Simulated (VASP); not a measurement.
# LiFeP (P4/nmm) in VASP: a series of runs

The runs below take LiFeP through single point, relaxation of cell and atoms, with LDA.

All numbers are computed with VASP 6.6.1; they aren't measurements. Logs are shortened: lines on timing, memory, paths and dates and some standing lists are left out, and cuts for length are marked.

## 1. The cell of the first run

Symmetry: P4/nmm, No. 129, tetragonal system. Conventional cell: a = 3.613 Å, b = 3.613 Å, c = 5.738 Å, α = 90.00°, β = 90.00°, γ = 90.00°. Within 3.4 Å of Li (site symmetry 4mm) lie 6 P at 2.56 to 3.18 Å and 4 Fe at 2.68 Å and 4 Li at 3.11 Å. Within 2.9 Å of Fe (site symmetry -4m2) lie 4 P at 2.17 Å and 4 Fe at 2.55 Å and 4 Li at 2.68 Å. Within 2.9 Å of P (site symmetry 4mm) lie 4 Fe at 2.17 Å and 5 Li at 2.56 to 2.67 Å.

## 2. Single point, LDA

File INCAR:

```
  ALGO = Normal
  EDIFF = 1E-6
  ENCUT = 520
  GGA = CA
  ISIF = 2
  ISMEAR = 0
  LASPH = True
  LCHARG = False
  LREAL = False
  LWAVE = False
  NBANDS = 25
  NELM = 100
  PREC = Accurate
  SIGMA = 0.1
```

File KPOINTS:

```
k-points
0
Gamma
  10 10 6
```

File POSCAR:

```
LiFeP
1.0
    3.6132674346      0.0000000000      0.0000000000
    0.0000000000      3.6132674346      0.0000000000
    0.0000000000      0.0000000000      5.7379586233
Li Fe P
2 2 2
Direct
    0.5000000000      0.0000000000      0.6548986768
    0.0000000000      0.5000000000      0.3451013232
    0.0000000000      0.0000000000      0.0000000000
    0.5000000000      0.5000000000      0.0000000000
    0.5000000000      0.0000000000      0.2085834253
    0.0000000000      0.5000000000      0.7914165747
```

Potentials or basis: VASP PAW LDA potentials, release 64 (Li_sv, Fe, P).

Launch:

```bash
$ cat potpaw_LDA.64/Li_sv/POTCAR potpaw_LDA.64/Fe/POTCAR potpaw_LDA.64/P/POTCAR > POTCAR
$ mpirun -np 1 vasp_std > vasp.out
```

OUTCAR:

```text
EDIFF = 1E-6
   ENCUT = 520
   GGA = CA
   ISIF = 2
   ISMEAR = 0
   LASPH = True
   LREAL = False
   NELM = 100
   PREC = Accurate

 ion  position               nearest neighbor table
   1  0.500  0.000  0.655-   5 2.56   6 2.67   6 2.67   6 2.67   6 2.67   3 2.68   3 2.68   4 2.68
                             4 2.68
   2  0.000  0.500  0.345-   6 2.56   5 2.67   5 2.67   5 2.67   5 2.67   3 2.68   4 2.68   4 2.68
                             3 2.68
   3  0.000  0.000  0.000-   5 2.17   6 2.17   6 2.17   5 2.17   4 2.55   4 2.55   4 2.55   4 2.55
                             1 2.68   2 2.68   2 2.68   1 2.68
   4  0.500  0.500  0.000-   5 2.17   6 2.17   5 2.17   6 2.17   3 2.55   3 2.55   3 2.55   3 2.55
                             2 2.68   1 2.68   2 2.68   1 2.68
   5  0.500  0.000  0.209-   3 2.17   4 2.17   4 2.17   3 2.17   1 2.56   2 2.67   2 2.67   2 2.67
                             2 2.67
   6  0.000  0.500  0.791-   3 2.17   4 2.17   3 2.17   4 2.17   2 2.56   1 2.67   1 2.67   1 2.67
                             1 2.67

  LATTYP: Found a simple tetragonal cell.
 ALAT       =     3.6132674346
 C/A-ratio  =     1.5880248908

  Lattice vectors:

 A1 = (   3.6132674346,   0.0000000000,   0.0000000000)
 A2 = (   0.0000000000,   3.6132674346,   0.0000000000)
 A3 = (   0.0000000000,   0.0000000000,   5.7379586233)

Analysis of symmetry for initial positions (statically):
=====================================================================
 Subroutine PRICEL returns:
 Original cell was already a primitive cell.

 Routine SETGRP: Setting up the symmetry group for a
 simple tetragonal supercell.

 Subroutine GETGRP returns: Found 16 space group operations
 (whereof  8 operations were pure point group operations)
 out of a pool of 16 trial point group operations.

The static configuration has the point symmetry D_2d.
 The point group associated with its full space group is D_4h.

Analysis of symmetry for dynamics (positions and initial velocities):
=====================================================================
 Subroutine PRICEL returns:
 Original cell was already a primitive cell.

 Routine SETGRP: Setting up the symmetry group for a
 simple tetragonal supercell.

 Subroutine GETGRP returns: Found 16 space group operations
 (whereof  8 operations were pure point group operations)
 out of a pool of 16 trial point group operations.

The dynamic configuration has the point symmetry D_2d.
 The point group associated with its full space group is D_4h.

 Subroutine INISYM returns: Found 16 space group operations
 (whereof  8 operations are pure point group operations),
 and found     1 'primitive' translations

----------------------------------------------------------------------------------------

                                     Primitive cell

  volume of cell :      74.9131

  direct lattice vectors                    reciprocal lattice vectors
     3.613267435  0.000000000  0.000000000     0.276757815  0.000000000  0.000000000
     0.000000000  3.613267435  0.000000000     0.000000000  0.276757815  0.000000000
     0.000000000  0.000000000  5.737958623     0.000000000  0.000000000  0.174278008

  length of vectors
     3.613267435  3.613267435  5.737958623     0.276757815  0.276757815  0.174278008

  position of ions in fractional coordinates (direct lattice)
     0.500000000  0.000000000  0.654898677
     0.000000000  0.500000000  0.345101323
     0.000000000  0.000000000  0.000000000
     0.500000000  0.500000000  0.000000000
     0.500000000  0.000000000  0.208583425
     0.000000000  0.500000000  0.791416575

  ion indices of the primitive-cell ions
   primitive index   ion index
                 1           1
                 2           2
                 3           3
                 4           4
                 5           5
                 6           6

----------------------------------------------------------------------------------------

 KPOINTS: k-points

Automatic generation of k-mesh.
 Grid dimensions read from file:
 generate k-points for:   10   10    6

 Generating k-lattice:

  Cartesian coordinates                     Fractional coordinates (reciprocal lattice)
     0.027675781  0.000000000  0.000000000     0.100000000  0.000000000  0.000000000
     0.000000000  0.027675781  0.000000000     0.000000000  0.100000000  0.000000000
     0.000000000  0.000000000  0.029046335     0.000000000  0.000000000  0.166666667

  Length of vectors
     0.027675781  0.027675781  0.029046335

  Shift w.r.t. Gamma in fractional coordinates (k-lattice)
     0.000000000  0.000000000  0.000000000

 Subroutine IBZKPT returns following result:
 ===========================================

 Found     84 irreducible k-points:

 Following reciprocal coordinates:
            Coordinates               Weight
  0.000000  0.000000  0.000000      1.000000
  0.100000  0.000000  0.000000      4.000000
  0.200000  0.000000  0.000000      4.000000
  0.300000  0.000000  0.000000      4.000000
  0.400000  0.000000  0.000000      4.000000
  0.500000  0.000000  0.000000      2.000000
[... 16 lines left out ...]
  0.100000  0.000000  0.166667      8.000000
  0.200000  0.000000  0.166667      8.000000
 [... further k-points ...]
   k-points           NKPTS =     84   k-points in BZ     NKDIM =     84   number of bands    NBANDS=     25
   number of dos      NEDOS =    301   number of ions     NIONS =      6
   total plane-waves  NPLWV =  37632
   dimension x,y,z NGX =    28 NGY =   28 NGZ =   48
   dimension x,y,z NGXF=    56 NGYF=   56 NGZF=   96
   ions per type =               2   2   2
   NGX,Y,Z   is equivalent  to a cutoff of  12.88, 12.88, 13.91 a.u.
   NGXF,Y,Z  is equivalent  to a cutoff of  25.77, 25.77, 27.81 a.u.
 SYSTEM =  unknown system
   PREC   = accura    normal or accurate (medium, high low for compatibility)
   ISTART =      0    job   : 0-new  1-cont  2-samecut
   ICHARG =      2    charge: 1-file 2-atom 10-const
   ISPIN  =      1    spin polarized calculation?
   LNONCOLLINEAR =      F non collinear calculations
   LSORBIT =      F    spin-orbit coupling
   LASPH  =      T    aspherical Exc in radial PAW
   ENCUT  =  520.0 eV  38.22 Ry    6.18 a.u.   6.72  6.72 10.67*2*pi/ulx,y,z
   NELM   =    100;   NELMIN=  2; NELMDL= -5     # of ELM steps
   EDIFF  = 0.1E-05   stopping-criterion for ELM
   LREAL  =      F    real-space projection
   EDIFFG = 0.1E-04   stopping-criterion for IOM
   NSW    =      0    number of steps for IOM
   IBRION =     -1    ionic relax: 0-MD 1-quasi-New 2-CG
   NFREE  =      0    steps in history (QN), initial steepest desc. (CG)
   ISIF   =      2    stress and relaxation
   ISYM   =      2    0-nonsym 1-usesym 2-fastsym
   POTIM  = 0.5000    time-step for ionic-motion
   TEBEG  =    0.0;   TEEND  =   0.0 temperature during run
   PSTRESS=    0.0 pullay stress
   NELECT =      32.0000    total number of electrons
   NUPDOWN=      -1.0000    fix difference up-down
   EMIN   =  10.00;   EMAX   =-10.00  energy-range for DOS
   EFERMI =   0.00;   METHOD = LEGACY
   ISMEAR =     0;   SIGMA  =   0.10  broadening in eV -4-tet -1-fermi 0-gaus
   EFERMI_NEDOS =   21; number of points for ismear=-14 and -15
   IALGO  =     38    algorithm
   IMIX   =      4    mixing-type and parameters
     AMIX     =   0.40;   BMIX     =  1.00
     AMIX_MAG =   1.60;   BMIX_MAG =  1.00
  volume/ion in A,a.u.               =      12.49        84.26
  Fermi-wavevector in a.u.,A,eV,Ry     =   1.232931  2.329903 20.682489  1.520120
  Thomas-Fermi vector in A             =   2.367682
   LORBIT       =      0    0 simple, 1 ext, 2 COOP (PROOUT), +10 PAW based schemes
   GGA     = CA    functional components
   LHFCALC =     F    Hartree Fock is set to
   AEXX    =    0.0000 exact exchange contribution
   IVDW    =     0    specifies the selected vdW correction
   LEPSILON=     F    determine dielectric tensor
   LRPA    =     F    only Hartree local field effects (RPA)
 non-spin polarized calculation
 Gauss-broadening in eV      SIGMA  =   0.10
  energy-cutoff  :      520.00
  volume of cell :       74.91
 maximum number of plane-waves:      2064
 NGX is ok and might be reduce to    28
   NGX = 13   NGY = 13   NGZ = 21

 number of electron      31.9999983 magnetization

 Free energy of the ion-electron system (eV)
  ---------------------------------------------------
  ext. energy  EPLUGINS =         0.00000000
  ---------------------------------------------------
  free energy    TOTEN  =       -39.45268422 eV

  energy without entropy =      -39.43815699  energy(sigma->0) =      -39.44542060

 E-fermi :   5.8817     XC(G=0): -10.9600

 val. band max:        5.8766423001   @ k =   0.1000   0.1000   0.0000
 cond. band min:       5.8992718575   @ k =   0.1000   0.1000   0.0000
 fundamental gap:      0.0226295574
 Fermi energy:         5.8817499775

 k-point     1 :       0.0000    0.0000    0.0000
  band No.  band energies     occupation
      1     -38.9628      2.00000
      2     -38.9503      2.00000
      3      -6.6985      2.00000
      4      -4.6622      2.00000
      5       0.0936      2.00000
      6       1.0151      2.00000
[... 17 lines left out ...]
     24      11.9076      0.00000
     25      11.9404      0.00000

 k-point     2 :       0.1000    0.0000    0.0000
  band No.  band energies     occupation
      1     -38.9624      2.00000
      2     -38.9504      2.00000
      3      -6.6144      2.00000
      4      -4.6495      2.00000
      5       0.1756      2.00000
      6       1.0723      2.00000
[... 17 lines left out ...]
     24      12.0894      0.00000
     25      12.3525      0.00000

 k-point     3 :       0.2000    0.0000    0.0000
  band No.  band energies     occupation
      1     -38.9612      2.00000
      2     -38.9510      2.00000
      3      -6.3715      2.00000
      4      -4.6308      2.00000
      5       0.4072      2.00000
      6       1.1948      2.00000
[... 17 lines left out ...]
     24      12.5977      0.00000
     25      13.2219      0.00000

 k-point     4 :       0.3000    0.0000    0.0000
  band No.  band energies     occupation
      1     -38.9595      2.00000
      2     -38.9520      2.00000
      3      -6.0004      2.00000
      4      -4.6620      2.00000
      5       0.7017      2.00000
      6       1.1221      2.00000
[... 17 lines left out ...]
     24      13.2495      0.00000
     25      13.3393      0.00000

 k-point     5 :       0.4000    0.0000    0.0000
  band No.  band energies     occupation
      1     -38.9574      2.00000
      2     -38.9535      2.00000
      3      -5.5582      2.00000
      4      -4.8170      2.00000
      5       0.7309      2.00000
      6       0.7973      2.00000
[... 17 lines left out ...]
     24      13.1307      0.00000
     25      13.1917      0.00000

 k-point     6 :       0.5000    0.0000    0.0000
  band No.  band energies     occupation
      1     -38.9553      2.00000
      2     -38.9553      2.00000
      3      -5.1315      2.00000
      4      -5.1315      2.00000
      5       0.6552      2.00000
      6       0.6552      2.00000
[... 17 lines left out ...]
     24      13.1266      0.00000
     25      13.2110      0.00000
[... 393 lines left out ...]
 k-point    21 :       0.5000    0.5000    0.0000
  band No.  band energies     occupation
      1     -38.9542      2.00000
      2     -38.9542      2.00000
      3      -4.3245      2.00000
      4      -4.3245      2.00000
      5      -0.2466      2.00000
      6      -0.2466      2.00000
[... 17 lines left out ...]
     24      11.5087      0.00000
     25      15.5596      0.00000

 k-point    22 :       0.0000    0.0000    0.1667
  band No.  band energies     occupation
      1     -38.9627      2.00000
      2     -38.9503      2.00000
      3      -6.6667      2.00000
      4      -4.7482      2.00000
      5       0.1931      2.00000
      6       1.0692      2.00000
[... 17 lines left out ...]
     24      12.0407      0.00000
     25      12.3443      0.00000

 k-point    23 :       0.1000    0.0000    0.1667
  band No.  band energies     occupation
      1     -38.9623      2.00000
      2     -38.9504      2.00000
      3      -6.5828      2.00000
      4      -4.7315      2.00000
      5       0.2646      2.00000
      6       1.1201      2.00000
[... 17 lines left out ...]
     24      12.4583      0.00000
     25      12.5120      0.00000

 k-point    24 :       0.2000    0.0000    0.1667
  band No.  band energies     occupation
      1     -38.9612      2.00000
      2     -38.9510      2.00000
      3      -6.3410      2.00000
      4      -4.7002      2.00000
      5       0.4523      2.00000
      6       1.1978      2.00000
[... 17 lines left out ...]
     24      12.6898      0.00000
     25      13.1897      0.00000

 [... further k-points ...]
[... 5 lines left out ...]
  --------------------------------------------------------------------------------------
  -------------------------------------------------------------------------------------
  Total        0.2382968      0.2382968      0.1348433      0.0000000      0.0000000      0.0000000
  in kB        5.0964895      5.0964895      2.8839148      0.0000000      0.0000000      0.0000000
  external PRESSURE =       4.3589646 kB  Pullay stress =       0.0000000 kB

 VOLUME and BASIS-vectors are now :
 -----------------------------------------------------------------------------
  energy-cutoff  :      520.00
  volume of cell :       74.91
      direct lattice vectors                 reciprocal lattice vectors
     3.613267435  0.000000000  0.000000000     0.276757815  0.000000000  0.000000000
     0.000000000  3.613267435  0.000000000     0.000000000  0.276757815  0.000000000
     0.000000000  0.000000000  5.737958623     0.000000000  0.000000000  0.174278008

 POSITION                                       TOTAL-FORCE (eV/Angst)
 -----------------------------------------------------------------------------------
      1.80663      0.00000      3.75778         0.000000      0.000000      0.002987
      0.00000      1.80663      1.98018        -0.000000      0.000000     -0.002987
      0.00000      0.00000      0.00000         0.000000      0.000000     -0.000000
      1.80663      1.80663      0.00000        -0.000000     -0.000000     -0.000000
      1.80663      0.00000      1.19684        -0.000000      0.000000      0.060688
      0.00000      1.80663      4.54112         0.000000     -0.000000     -0.060688
 -----------------------------------------------------------------------------------
    total drift:                                0.000000      0.000000     -0.000000

  FREE ENERGIE OF THE ION-ELECTRON SYSTEM (eV)
  ---------------------------------------------------
  free  energy   TOTEN  =       -39.4526842216 eV

  energy  without entropy=      -39.4381569867  energy(sigma->0) =      -39.44542060
```

Run time: 1.9 min. Hardware: 1 thread of Intel Xeon Platinum 8559C (Emerald Rapids), shared host; peak memory 0.26 GiB.

Results:

```
Free energy            : -39.4527 eV
Largest force          : 0.061 eV/Å
Band gap on the k mesh : zero (bands 16 and 17 overlap by 0.60 eV)
```

Forces on the atoms (eV/Å):
```
Li   0.000  0.000  0.003
Li   0.000  0.000 -0.003
Fe   0.000  0.000  0.000
Fe   0.000  0.000  0.000
P    0.000  0.000  0.061
P    0.000  0.000 -0.061
```

Caveat: the cutoff is under 1.25 times the usual one of these potentials, so pressure, stress and relaxed cells hold a basis-set (Pulay) error; the run has no spin polarisation. Spin polarisation is off, so any magnetic state and its effect on volume and gap are missing.

## 3. Relaxation of cell and atoms, LDA

This run uses another cell than the first one, of 12.59 Å³/atom.

File INCAR:

```
PREC = Accurate
ENCUT = 600
EDIFF = 1E-7
ISMEAR = 0
SIGMA = 0.1
LREAL = F
LASPH = T
NELM = 100
ALGO = Normal
ISIF = 3
LWAVE = F
LCHARG = F
GGA = CA
IBRION = 2
NSW = 70
EDIFFG = -0.005
```

File KPOINTS:

```
regular mesh
0
Gamma
  10 10 6
```

File POSCAR:

```
LiFeP
1.0
    3.6339884924      0.0000000000      0.0000000000
    0.0000000000      3.6339884924      0.0000000000
    0.0000000000      0.0000000000      5.7219221307
Li Fe P
2 2 2
Direct
    0.5000000000      0.0000000000      0.6533615057
    0.0000000000      0.5000000000      0.3466384943
    0.0000000000      0.0000000000      0.0000000000
    0.5000000000      0.5000000000      0.0000000000
    0.5000000000      0.0000000000      0.2155165658
    0.0000000000      0.5000000000      0.7844834342
```

Potentials or basis: VASP PAW LDA potentials, release 64 (Li_sv, Fe, P).

Launch:

```bash
$ cat potpaw_LDA.64/Li_sv/POTCAR potpaw_LDA.64/Fe/POTCAR potpaw_LDA.64/P/POTCAR > POTCAR
$ mpirun -np 1 vasp_std > vasp.out
```

Wall time 11 min (1 thread of Intel Xeon Platinum 8559C (Emerald Rapids), shared host); peak memory 0.29 GiB.

The run converged. Its results:

```yaml
Free_energy: -39.4528 eV
Relaxed_volume: 12.50 Å³/atom
Relaxed_cell: a = 3.616 Å, b = 3.616 Å, c = 5.736 Å, α = 90.00°, β = 90.00°, γ = 90.00°
Space_group_after_relaxing_to_0.1_Å: P4/nmm (No. 129)
Energy_gained_by_relaxing: 5.4 meV/atom
Ionic_steps: 10
Pressure_after_relaxing: 0.0 GPa
Largest_force_after_relaxing: 0.003 eV/Å
Band_gap_on_the_k_mesh: zero (bands 16 and 17 overlap by 0.60 eV)
```

Forces on the atoms (eV/Å):
```
Li   0.000  0.000  0.003
Li   0.000  0.000 -0.003
Fe   0.000  0.000  0.000
Fe   0.000  0.000  0.000
P    0.000  0.000  0.002
P    0.000  0.000 -0.002
```

Step by step:
```
step  energy change (eV)  largest force (eV/Å)  pressure (GPa)  volume (Å³)
   1              0.0000                0.6503           -3.21        75.56
   2             -0.0076                0.3199            4.04        72.83
   3             -0.0275                0.1416            0.54        74.07
   4             -0.0303                0.0888            0.36        74.40
   5             -0.0317                0.0542           -0.19        75.36
   6             -0.0323                0.0093           -0.04        75.03
   7             -0.0323                0.0105            0.00        74.99
   8             -0.0323                0.0101           -0.01        75.01
   9             -0.0323                0.0071            0.01        75.00
  10             -0.0323                0.0033            0.02        75.00
```

Final structure:
```
CELL_PARAMETERS angstrom
3.61595 0.00000 0.00000
0.00000 3.61595 0.00000
0.00000 0.00000 5.73592
ATOMIC_POSITIONS crystal
Li 0.50000 0.00000 0.65506
Li 0.00000 0.50000 0.34494
Fe 0.00000 0.00000 0.00000
Fe 0.50000 0.50000 0.00000
P 0.50000 0.00000 0.20909
P 0.00000 0.50000 0.79091
```

Levels at points of the mesh, in eV from the Fermi level:
```tsv
k point	band 12	band 13	band 14	band 15	band 16	band 17	band 18	band 19	band 20
(0.00, 0.00, 0.00)	-0.83	-0.79	0.16	0.17	0.17	1.10	2.37	3.74	3.74
(0.50, 0.00, 0.00)	-1.57	-1.25	-1.25	-0.61	-0.61	1.07	1.07	2.51	2.51
(0.50, 0.50, 0.00)	-2.19	-2.12	-2.12	-0.60	-0.60	-0.27	-0.27	1.21	1.21
(0.00, 0.00, 0.50)	-0.75	-0.28	0.15	0.33	0.33	0.35	1.10	2.77	2.77
(0.50, 0.00, 0.50)	-1.59	-1.28	-1.28	-0.98	-0.98	2.05	2.05	2.75	2.75
(0.50, 0.50, 0.50)	-2.04	-1.89	-1.89	-1.01	-1.01	-0.27	-0.27	1.55	1.55
```

Caveat: the cutoff is under 1.25 times the usual one of these potentials, so pressure, stress and relaxed cells hold a basis-set (Pulay) error; the run has no spin polarisation.

The gap in the log of VASP goes by the Fermi energy; the results here count the filled bands.